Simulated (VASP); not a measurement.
Input of a VASP 6.6.1 run:

The input INCAR:

```
ALGO = Normal ; EDIFF = 1E-6
ENCUT = 700 ; GGA = PS
GGA_COMPAT = F ; ISIF = 2
ISMEAR = 0 ; LASPH = T
LCHARG = F ; LREAL = F
LWAVE = F ; NBANDS = 20
NELM = 120 ; PREC = Accurate
SIGMA = 0.1
```

File KPOINTS:

```
k-points
0
Gamma
  12 12 2
```

File POSCAR:

```
CrO2
1.0
    2.5856615365      0.0000000000      0.0000000000
   -1.2928307683      2.2392485762      0.0000000000
    0.0000000000      0.0000000000     13.7046992209
Cr O
1 2
Direct
    0.3333333333      0.6666666667      0.0000000000
    0.6666666667      0.3333333333      0.9161180683
    0.6666666667      0.3333333333      0.0838819317
```

Potentials or basis: VASP PAW PBE potentials, release 64 (Cr_sv, O).

Command:

```bash
$ cat potpaw_PBE.64/Cr_sv/POTCAR potpaw_PBE.64/O/POTCAR > POTCAR
$ mpirun -np 1 vasp_std > vasp.out
```

Task: What does it give for the largest force?

Result: 0.011 eV/Å.

Task: Predict the band gap on the k mesh.

Result: 0.49 eV (least direct gap 1.74 eV).

Forces on the atoms (eV/Å):
```
Cr   0.000  0.000  0.000
O    0.000  0.000 -0.011
O    0.000  0.000  0.011
```

Caveat: there is no dipole correction, which matters where the two faces differ; the PAW data sets were made with another functional, which shifts forces and pressure a little; the run has no spin polarisation. Spin polarisation is off, so any magnetic state and its effect on volume and gap are missing.

Run time: the PBEsol single point behind this (3 atoms in its input) took 2.7 min of wall time on one MPI rank of Intel Xeon Platinum 8259CL (Skylake/Cascade Lake). The host was shared with other jobs, which can slow a run.
